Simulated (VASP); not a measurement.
# Zr2Si (Fm-3m) in VASP: a series of runs

Runs on Zr2Si. Level: PBE. Tasks: single point, relaxation of cell and atoms.

Program: VASP 6.6.1. These are calculated values, not measurements. Logs are shortened: lines on timing, memory, paths and dates and some standing lists are left out, and cuts for length are marked.

## 1. The cell of the first run

The structure is cubic, space group Fm-3m (No. 225). The conventional cell has a = 6.377 Å, b = 6.377 Å, c = 6.377 Å, α = 90.00°, β = 90.00°, γ = 90.00°. Zr (site symmetry -43m) has 4 Si at 2.76 Å and 6 Zr at 3.19 Å within 3.6 Å. Si (site symmetry m-3m) has 8 Zr at 2.76 Å within 3.6 Å.

## 2. Single point, PBE

INCAR reads:

```
PREC     = Accurate       # precision mode
ENCUT    = 520            # plane-wave cutoff, eV
EDIFF    = 1E-7           # SCF threshold, eV
ISMEAR   = 0              # smearing method
SIGMA    = 0.1            # smearing width, eV
LREAL    = False          # projectors in reciprocal space
LASPH    = True           # aspherical terms in the spheres
NELM     = 60             # most SCF steps
ALGO     = Normal         # electronic algorithm
ISIF     = 2              # what is computed and relaxed
LWAVE    = False          # write WAVECAR
LCHARG   = False          # write CHGCAR
GGA      = PE             # functional
NBANDS   = 21             # bands
```

KPOINTS reads:

```
regular mesh
0
Gamma
  12 12 12
```

POSCAR reads:

```
Zr2Si
1.0
    0.0000000000      3.1885796785      3.1885796785
    3.1885796785      0.0000000000      3.1885796785
    3.1885796785      3.1885796785      0.0000000000
Zr Si
2 1
Direct
    0.7500000000      0.7500000000      0.7500000000
    0.2500000000      0.2500000000      0.2500000000
    0.0000000000      0.0000000000      0.0000000000
```

Potentials or basis: VASP PAW PBE potentials, release 64 (Zr_sv, Si).

Launch:

```console
> cat potpaw_PBE.64/Zr_sv/POTCAR potpaw_PBE.64/Si/POTCAR > POTCAR
> mpirun -np 1 vasp_std > vasp.out
```

OUTCAR:

```text
PREC = Accurate
   ENCUT = 520
   EDIFF = 1E-7
   ISMEAR = 0
   LREAL = False
   LASPH = True
   NELM = 60
   ISIF = 2
   GGA = PE

 ion  position               nearest neighbor table
   1  0.750  0.750  0.750-   3 2.76   3 2.76   3 2.76   3 2.76   2 3.19   2 3.19   2 3.19   2 3.19
                             2 3.19   2 3.19
   2  0.250  0.250  0.250-   3 2.76   3 2.76   3 2.76   3 2.76   1 3.19   1 3.19   1 3.19   1 3.19
                             1 3.19   1 3.19
   3  0.000  0.000  0.000-   1 2.76   1 2.76   1 2.76   1 2.76   2 2.76   2 2.76   2 2.76   2 2.76

  LATTYP: Found a face centered cubic cell.
 ALAT       =     6.3771593570

  Lattice vectors:

 A1 = (   0.0000000000,   3.1885796785,   3.1885796785)
 A2 = (   3.1885796785,   0.0000000000,   3.1885796785)
 A3 = (   3.1885796785,   3.1885796785,   0.0000000000)

Analysis of symmetry for initial positions (statically):
=====================================================================
 Subroutine PRICEL returns:
 Original cell was already a primitive cell.

 Routine SETGRP: Setting up the symmetry group for a
 face centered cubic supercell.

 Subroutine GETGRP returns: Found 48 space group operations
 (whereof 48 operations were pure point group operations)
 out of a pool of 48 trial point group operations.

The static configuration has the point symmetry O_h .

Analysis of symmetry for dynamics (positions and initial velocities):
=====================================================================
 Subroutine PRICEL returns:
 Original cell was already a primitive cell.

 Routine SETGRP: Setting up the symmetry group for a
 face centered cubic supercell.

 Subroutine GETGRP returns: Found 48 space group operations
 (whereof 48 operations were pure point group operations)
 out of a pool of 48 trial point group operations.

The dynamic configuration has the point symmetry O_h .

 Subroutine INISYM returns: Found 48 space group operations
 (whereof 48 operations are pure point group operations),
 and found     1 'primitive' translations

----------------------------------------------------------------------------------------

                                     Primitive cell

  volume of cell :      64.8368

  direct lattice vectors                    reciprocal lattice vectors
     0.000000000  3.188579679  3.188579679    -0.156809630  0.156809630  0.156809630
     3.188579679  0.000000000  3.188579679     0.156809630 -0.156809630  0.156809630
     3.188579679  3.188579679  0.000000000     0.156809630  0.156809630 -0.156809630

  length of vectors
     4.509332626  4.509332626  4.509332626     0.271602246  0.271602246  0.271602246

  position of ions in fractional coordinates (direct lattice)
     0.750000000  0.750000000  0.750000000
     0.250000000  0.250000000  0.250000000
     0.000000000  0.000000000  0.000000000

  ion indices of the primitive-cell ions
   primitive index   ion index
                 1           1
                 2           2
                 3           3

----------------------------------------------------------------------------------------

 KPOINTS: regular mesh

Automatic generation of k-mesh.
 Grid dimensions read from file:
 generate k-points for:   12   12   12

 Generating k-lattice:

  Cartesian coordinates                     Fractional coordinates (reciprocal lattice)
    -0.013067469  0.013067469  0.013067469     0.083333333  0.000000000  0.000000000
     0.013067469 -0.013067469  0.013067469     0.000000000  0.083333333  0.000000000
     0.013067469  0.013067469 -0.013067469     0.000000000  0.000000000  0.083333333

  Length of vectors
     0.022633521  0.022633521  0.022633521

  Shift w.r.t. Gamma in fractional coordinates (k-lattice)
     0.000000000  0.000000000  0.000000000

 Subroutine IBZKPT returns following result:
 ===========================================

 Found     72 irreducible k-points:

 Following reciprocal coordinates:
            Coordinates               Weight
  0.000000  0.000000  0.000000      1.000000
  0.083333  0.000000  0.000000      8.000000
  0.166667  0.000000  0.000000      8.000000
  0.250000  0.000000  0.000000      8.000000
  0.333333  0.000000  0.000000      8.000000
  0.416667  0.000000  0.000000      8.000000
[... 16 lines left out ...]
  0.500000  0.166667  0.000000     24.000000
 -0.416667  0.166667  0.000000     24.000000
 [... further k-points ...]
   k-points           NKPTS =     72   k-points in BZ     NKDIM =     72   number of bands    NBANDS=     21
   number of dos      NEDOS =    301   number of ions     NIONS =      3
   total plane-waves  NPLWV =  46656
   dimension x,y,z NGX =    36 NGY =   36 NGZ =   36
   dimension x,y,z NGXF=    72 NGYF=   72 NGZF=   72
   ions per type =               2   1
   NGX,Y,Z   is equivalent  to a cutoff of  13.27, 13.27, 13.27 a.u.
   NGXF,Y,Z  is equivalent  to a cutoff of  26.54, 26.54, 26.54 a.u.
 SYSTEM =  unknown system
   PREC   = accura    normal or accurate (medium, high low for compatibility)
   ISTART =      0    job   : 0-new  1-cont  2-samecut
   ICHARG =      2    charge: 1-file 2-atom 10-const
   ISPIN  =      1    spin polarized calculation?
   LNONCOLLINEAR =      F non collinear calculations
   LSORBIT =      F    spin-orbit coupling
   LASPH  =      T    aspherical Exc in radial PAW
   ENCUT  =  520.0 eV  38.22 Ry    6.18 a.u.   8.38  8.38  8.38*2*pi/ulx,y,z
   NELM   =     60;   NELMIN=  2; NELMDL= -5     # of ELM steps
   EDIFF  = 0.1E-06   stopping-criterion for ELM
   LREAL  =      F    real-space projection
   EDIFFG = 0.1E-05   stopping-criterion for IOM
   NSW    =      0    number of steps for IOM
   IBRION =     -1    ionic relax: 0-MD 1-quasi-New 2-CG
   NFREE  =      0    steps in history (QN), initial steepest desc. (CG)
   ISIF   =      2    stress and relaxation
   ISYM   =      2    0-nonsym 1-usesym 2-fastsym
   POTIM  = 0.5000    time-step for ionic-motion
   TEBEG  =    0.0;   TEEND  =   0.0 temperature during run
   PSTRESS=    0.0 pullay stress
   NELECT =      28.0000    total number of electrons
   NUPDOWN=      -1.0000    fix difference up-down
   EMIN   =  10.00;   EMAX   =-10.00  energy-range for DOS
   EFERMI =   0.00;   METHOD = LEGACY
   ISMEAR =     0;   SIGMA  =   0.10  broadening in eV -4-tet -1-fermi 0-gaus
   EFERMI_NEDOS =   21; number of points for ismear=-14 and -15
   IALGO  =     38    algorithm
   IMIX   =      4    mixing-type and parameters
     AMIX     =   0.40;   BMIX     =  1.00
     AMIX_MAG =   1.60;   BMIX_MAG =  1.00
  volume/ion in A,a.u.               =      21.61       145.85
  Fermi-wavevector in a.u.,A,eV,Ry     =   1.237429  2.338401 20.833651  1.531230
  Thomas-Fermi vector in A             =   2.371996
   LORBIT       =      0    0 simple, 1 ext, 2 COOP (PROOUT), +10 PAW based schemes
   GGA     = PE    functional components
   LHFCALC =     F    Hartree Fock is set to
   AEXX    =    0.0000 exact exchange contribution
   IVDW    =     0    specifies the selected vdW correction
   LEPSILON=     F    determine dielectric tensor
   LRPA    =     F    only Hartree local field effects (RPA)
 non-spin polarized calculation
 Gauss-broadening in eV      SIGMA  =   0.10
  energy-cutoff  :      520.00
  volume of cell :       64.84
 maximum number of plane-waves:      1807
 NGX is ok and might be reduce to    36
   NGX = 17   NGY = 17   NGZ = 17

 number of electron      28.0000000 magnetization

 Free energy of the ion-electron system (eV)
  ---------------------------------------------------
  ext. energy  EPLUGINS =         0.00000000
  ---------------------------------------------------
  free energy    TOTEN  =       -23.74644276 eV

  energy without entropy =      -23.72980114  energy(sigma->0) =      -23.73812195

 E-fermi :   8.1841     XC(G=0): -10.6903

 val. band max:        8.1824186873   @ k =  -0.3333   0.1667   0.0000
 cond. band min:       8.1903489603   @ k =  -0.4167   0.3333   0.0000
 fundamental gap:      0.0079302731
 Fermi energy:         8.1840874288

 k-point     1 :       0.0000    0.0000    0.0000
  band No.  band energies     occupation
      1     -40.5711      2.00000
      2     -40.4200      2.00000
      3     -18.7660      2.00000
      4     -18.7660      2.00000
      5     -18.7660      2.00000
      6     -18.3544      2.00000
[... 13 lines left out ...]
     20      13.8988      0.00000
     21      14.2416      0.00000

 k-point     2 :       0.0833    0.0000    0.0000
  band No.  band energies     occupation
      1     -40.5685      2.00000
      2     -40.4225      2.00000
      3     -18.7612      2.00000
      4     -18.7597      2.00000
      5     -18.7597      2.00000
      6     -18.3645      2.00000
[... 13 lines left out ...]
     20      13.1672      0.00000
     21      13.8125      0.00000

 k-point     3 :       0.1667    0.0000    0.0000
  band No.  band energies     occupation
      1     -40.5608      2.00000
      2     -40.4299      2.00000
      3     -18.7470      2.00000
      4     -18.7411      2.00000
      5     -18.7411      2.00000
      6     -18.3932      2.00000
[... 13 lines left out ...]
     20      12.3189      0.00000
     21      12.8098      0.00000
[... 457 lines left out ...]
 k-point    23 :       0.5000    0.1667    0.0000
  band No.  band energies     occupation
      1     -40.5070      2.00000
      2     -40.4818      2.00000
      3     -18.7571      2.00000
      4     -18.7199      2.00000
      5     -18.7071      2.00000
      6     -18.4491      2.00000
[... 13 lines left out ...]
     20      10.7129      0.00000
     21      13.8667      0.00000

 k-point    24 :      -0.4167    0.1667    0.0000
  band No.  band energies     occupation
      1     -40.4992      2.00000
      2     -40.4896      2.00000
      3     -18.7923      2.00000
      4     -18.6757      2.00000
      5     -18.6569      2.00000
      6     -18.5023      2.00000
[... 13 lines left out ...]
     20      10.6520      0.00000
     21      14.1159      0.00000

 [... further k-points ...]

------------------------ aborting loop because EDIFF is reached ----------------------------------------

  FORCE on cell =-STRESS in cart. coord.  units (eV):
  Direction    XX          YY          ZZ          XY          YZ          ZX
  --------------------------------------------------------------------------------------
  -------------------------------------------------------------------------------------
  Total       -0.0055703     -0.0055703     -0.0055703     -0.0000000      0.0000000      0.0000000
  in kB       -0.1376460     -0.1376460     -0.1376460     -0.0000000      0.0000000      0.0000000
  external PRESSURE =      -0.1376460 kB  Pullay stress =       0.0000000 kB

 VOLUME and BASIS-vectors are now :
 -----------------------------------------------------------------------------
  energy-cutoff  :      520.00
  volume of cell :       64.84
      direct lattice vectors                 reciprocal lattice vectors
     0.000000000  3.188579679  3.188579679    -0.156809630  0.156809630  0.156809630
     3.188579679  0.000000000  3.188579679     0.156809630 -0.156809630  0.156809630
     3.188579679  3.188579679  0.000000000     0.156809630  0.156809630 -0.156809630

 POSITION                                       TOTAL-FORCE (eV/Angst)
 -----------------------------------------------------------------------------------
      4.78287      4.78287      4.78287         0.000000      0.000000      0.000000
      1.59429      1.59429      1.59429        -0.000000     -0.000000     -0.000000
      0.00000      0.00000      0.00000        -0.000000     -0.000000     -0.000000
 -----------------------------------------------------------------------------------
    total drift:                                0.000000      0.000000      0.000000

  FREE ENERGIE OF THE ION-ELECTRON SYSTEM (eV)
  ---------------------------------------------------
  free  energy   TOTEN  =       -23.7464427637 eV

  energy  without entropy=      -23.7298011449  energy(sigma->0) =      -23.73812195
```

It took 49 s on 1 thread of Intel Xeon 6975P-C (Granite Rapids), shared host; peak memory 0.25 GiB.

What came out:

```yaml
Free_energy: -23.7464 eV
Pressure: 0.0 GPa
Band_gap_on_the_k_mesh: zero (band 14 reaches 8.51 eV, above the bottom of band 15 at 7.46 eV)
```

Levels at points of the mesh, in eV from the Fermi level:
```tsv
k point	band 11	band 12	band 13	band 14	band 15	band 16	band 17	band 18
(0.00, 0.00, 0.00)	-3.28	-3.28	-1.58	-1.58	1.82	3.63	3.63	3.63
(0.50, 0.00, 0.00)	-2.28	-2.28	0.08	0.08	0.90	1.31	1.31	1.32
(0.50, 0.50, 0.00)	-1.57	-1.30	-1.30	-0.96	-0.65	1.77	1.77	2.30
```

## 3. Relaxation of cell and atoms, PBE

INCAR reads:

```
SYSTEM = Zr2Si
PREC = Accurate
ENCUT = 600
EDIFF = 1E-6
ISMEAR = 0
SIGMA = 0.1
LREAL = .FALSE.
LASPH = .TRUE.
NELM = 80
ALGO = Fast
ISIF = 3
LWAVE = .FALSE.
LCHARG = .FALSE.
GGA = PE
IBRION = 2
NSW = 100
EDIFFG = -0.01
```

KPOINTS reads:

```
regular mesh
0
G
  12 12 12
  0 0 0
```

POSCAR is that of step 2.

Potentials or basis: VASP PAW PBE potentials, release 64 (Zr_sv, Si).

Launch:

```console
> cat potpaw_PBE.64/Zr_sv/POTCAR potpaw_PBE.64/Si/POTCAR > POTCAR
> mpirun -np 1 vasp_std > vasp.out
```

Wall time 79 s (1 thread of Intel Xeon 6975P-C (Granite Rapids), shared host); peak memory 0.26 GiB.

The run converged. Its results:

| Property | Result |
| --- | --- |
| Free energy | -23.7466 eV |
| Pressure after relaxing | 0.0 GPa |
| Band gap on the k mesh | zero (band 14 reaches 8.53 eV, above the bottom of band 15 at 7.46 eV) |

Final structure:
```cif
data_structure
_symmetry_space_group_name_H-M 'P 1'
_symmetry_Int_Tables_number 1
_cell_length_a 4.5093
_cell_length_b 4.5093
_cell_length_c 4.5093
_cell_angle_alpha 60.000
_cell_angle_beta 60.000
_cell_angle_gamma 60.000
_cell_volume 64.84
loop_
_atom_site_label
_atom_site_type_symbol
_atom_site_fract_x
_atom_site_fract_y
_atom_site_fract_z
_atom_site_occupancy
Zr1 Zr 0.75000 0.75000 0.75000 1
Zr2 Zr 0.25000 0.25000 0.25000 1
Si1 Si 0.00000 0.00000 0.00000 1
```

Levels at points of the mesh, in eV from the Fermi level:
```csv
k point,band 10,band 11,band 12,band 13,band 14,band 15,band 16,band 17,band 18
"(0.00, 0.00, 0.00)",-3.28,-3.28,-3.28,-1.58,-1.58,1.82,3.63,3.63,3.63
"(0.50, 0.00, 0.00)",-3.60,-2.28,-2.28,0.08,0.08,0.91,1.31,1.31,1.45
"(0.50, 0.50, 0.00)",-4.26,-1.57,-1.30,-1.30,-0.96,-0.65,1.77,1.80,2.30
```

Caveat: the relaxation stopped at its first step, so nothing moved.
